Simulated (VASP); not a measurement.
Here is a VASP 6.6.1 calculation.

The input INCAR:

```
PREC = Accurate ; ENCUT = 520
EDIFF = 1E-6 ; ISMEAR = 1
SIGMA = 0.1444 ; LREAL = False
LASPH = True ; NELM = 200
ALGO = Normal ; ISIF = 2
LWAVE = False ; LCHARG = False
GGA = PE ; NBANDS = 51
GGA_COMPAT = False ; LMAXMIX = 6
NELMDL = -8
```

The input KPOINTS:

```
regular mesh
0
Gamma
  6 6 1
```

POSCAR

```
LaN
1.0
    3.7451650000      0.0000000000      0.0000000000
   -1.8194140000      3.2468700000      0.0000000000
    0.0000000000      0.0000000000     27.0752970000
N La
5 5
Direct
    0.2744380000      0.7936000000      0.0864880000
    0.9261350000      0.1477850000      0.1919640000
    0.5506630000      0.3646100000      0.3063250000
    0.1962530000      0.6983390000      0.4125420000
    0.8547410000      0.0340110000      0.5430310000
    0.9861490000      0.0855520000      0.0290180000
    0.7318780000      0.5059980000      0.1370770000
    0.2631370000      0.7208280000      0.2485430000
    0.8287090000      0.9617680000      0.3706060000
    0.5080860000      0.3797110000      0.4695210000
```

Potentials or basis: VASP PAW PBE potentials, release 64 (N, La).

The run is started by

```sh
$ cat potpaw_PBE.64/N/POTCAR potpaw_PBE.64/La/POTCAR > POTCAR
$ mpirun -np 1 vasp_std > vasp.out
```

(1) Estimate the largest force.

(2) What does it give for the band gap on the k mesh?

Results:

(1) 4.220 eV/Å.

(2) zero (bands 40 and 41 overlap by 0.27 eV).

Caveat: there is no dipole correction, which matters where the two faces differ; spin-orbit coupling is left out, which moves the levels of the heavy elements.

Time and hardware: the PBE single point behind this (10 atoms in its input) took 26 min of wall time on one MPI rank of virtual AMD Turin. The host was shared, so the time is rough.
